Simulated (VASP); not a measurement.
Wanted: the native input for a VASP 6.6.1 run.

```yaml
Task: single point
Functional: PBE
Dispersion: D3(BJ)
Potentials_or_basis: VASP PAW PBE potentials, release 64 (C)
Cutoff: 520 eV
k_mesh: 6 × 6 × 1
Occupations: gaussian, width 0.1 eV
Spin: collinear spin
Starting_moments: "[0.0, 0.0, 0.0, 0.0, 0.0, 0.0, 0.0, 0.0, 2.0] μB"
Dipole_correction: yes
Further_INCAR_settings: ALGO = Normal; EDIFF = 1e-06; NBANDS = 32
```

The structure of C lies in POSCAR:

```
C
1.0
    4.9314011751      0.0000000000      0.0000000000
   -2.4657005876      4.2707186939      0.0000000000
    0.0000000000      0.0000000000     15.5000000000
C
9
Direct
    0.1666666667      0.3333333333      0.2580645161
    0.1666666667      0.8333333333      0.2580645161
    0.6666666667      0.3333333333      0.2580645161
    0.6666666667      0.8333333333      0.2580645161
    0.3333333333      0.1666666667      0.2580645161
    0.3333333333      0.6666666667      0.2580645161
    0.8333333333      0.1666666667      0.2580645161
    0.8333333333      0.6666666667      0.2580645161
    0.1666666667      0.4166666667      0.3539425340
```

One way to write it, as run:

INCAR

```
  ALGO = Normal
  DIPOL = 0.5 0.5 0.269
  EDIFF = 1E-6
  ENCUT = 520
  GGA = PE
  IDIPOL = 3
  ISIF = 2
  ISMEAR = 0
  ISPIN = 2
  IVDW = 12
  LASPH = T
  LCHARG = F
  LDIPOL = T
  LORBIT = 11
  LREAL = F
  LWAVE = F
  MAGMOM = 0 0 0 0 0 0 0 0 2
  NBANDS = 32
  NELM = 150
  PREC = Accurate
  SIGMA = 0.1
```

KPOINTS

```
k-points
0
Gamma
  6 6 1
```

Potentials or basis: VASP PAW PBE potentials, release 64 (C).

Command:

```sh
$ cat potpaw_PBE.64/C/POTCAR > POTCAR
$ mpirun -np 1 vasp_std > vasp.out
```

It gave:

```yaml
Largest_force: 2.283 eV/Å
Band_gap_on_the_k_mesh: zero (filled and empty bands overlap)
Net_moment: 0.00 μB per cell
Valence_electrons_inside_the_program's_atomic_spheres: C 2.75, 2.64, 2.65, 2.66, 2.17 (each value once)
Dispersion_energy_per_atom: -0.090 eV
```

Wall time 23 min on 1 thread of Intel Xeon 8481C, on a shared host, peak memory 0.72 GiB.
